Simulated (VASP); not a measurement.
A run of VASP 6.6.1 is set up as follows.

The input INCAR:

```
SYSTEM = Cr
ALGO = Normal ; EDIFF = 1E-6
ENCUT = 500 ; GGA = PE
GGA_COMPAT = .FALSE. ; ISIF = 2
ISMEAR = 0 ; LASPH = .TRUE.
LCHARG = .TRUE. ; LELF = .TRUE.
LREAL = .FALSE. ; LVHAR = .TRUE.
LWAVE = .FALSE. ; NBANDS = 12
NELM = 120 ; PREC = Accurate
SIGMA = 0.1
```

File KPOINTS:

```
k-points
0
G
  21 21 18
  0 0 0
```

File POSCAR:

```
Cr
1.0
    2.4576011921      0.0000000000      0.0000000000
   -1.2288005960      2.1283450647      0.0000000000
    0.0000000000      0.0000000000      2.3677673213
Cr
1
Direct
    0.0000000000      0.0000000000      0.5000000000
```

Potentials or basis: VASP PAW PBE potentials, release 64 (Cr_pv).

Command:

```sh
$ cat potpaw_PBE.64/Cr_pv/POTCAR > POTCAR
$ mpirun -np 1 vasp_std > vasp.out
```

Task: Predict the band gap on the k mesh.

Result: Zero (band 6 reaches 10.66 eV, above the bottom of band 7 at 9.57 eV).

Task: Estimate the pressure.

Result: -0.5 GPa.

Stress tensor (GPa, compression positive):
```
  7.35   0.00   0.00
  0.00   7.35   0.00
  0.00   0.00 -16.28
```

Caveat: the cell differs from its parent crystal (Mo replaced by Cr, lengths x 0.942, strained); the run has no spin polarisation. Spin polarisation is off, so any magnetic state and its effect on volume and gap are missing.

Timing: the PBE single point behind this took 69 s (wall time) on one MPI rank of Intel Xeon 8259CL. The host was shared with other jobs, which can slow a run.
